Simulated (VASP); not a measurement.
C, 2 atoms in the cell. The cell holds a sheet with vacuum, 2 atoms: a = 2.465 Å, b = 2.465 Å, c = 14.000 Å, α = 90.00°, β = 90.00°, γ = 120.00°. 

| Quantity | Value |
| --- | --- |
| Program | VASP 6.6.1 |
| Task | single point |
| Functional | r2SCAN |
| Dispersion | rVV10 |
| Potentials or basis | VASP PAW PBE potentials, release 64 (C) |
| Cutoff | 580 eV |
| k mesh | 18 × 18 × 1 |
| Occupations | gaussian, width 0.03 eV |
| Spin | no spin polarisation |
| Dipole correction | yes |
| Further INCAR settings | ALGO = Normal; EDIFF = 1e-06; NBANDS = 11 |

Potentials or basis: VASP PAW PBE potentials, release 64 (C).

Run with:

```bash
$ cat potpaw_PBE.64/C/POTCAR > POTCAR
$ cp INCAR.step1 INCAR
$ mpirun -np 1 vasp_std > vasp.out
$ cp INCAR.step2 INCAR
$ mpirun -np 1 vasp_std > vasp.out
```

Hardware: 1 thread of Intel Xeon 8481C, with other jobs on the host.

Question: How long does it take, and how much memory?

Answer: It took 6.5 min on 1 thread of Intel Xeon 8481C, on a shared host, peak memory 0.37 GiB. Counts: k points 37.
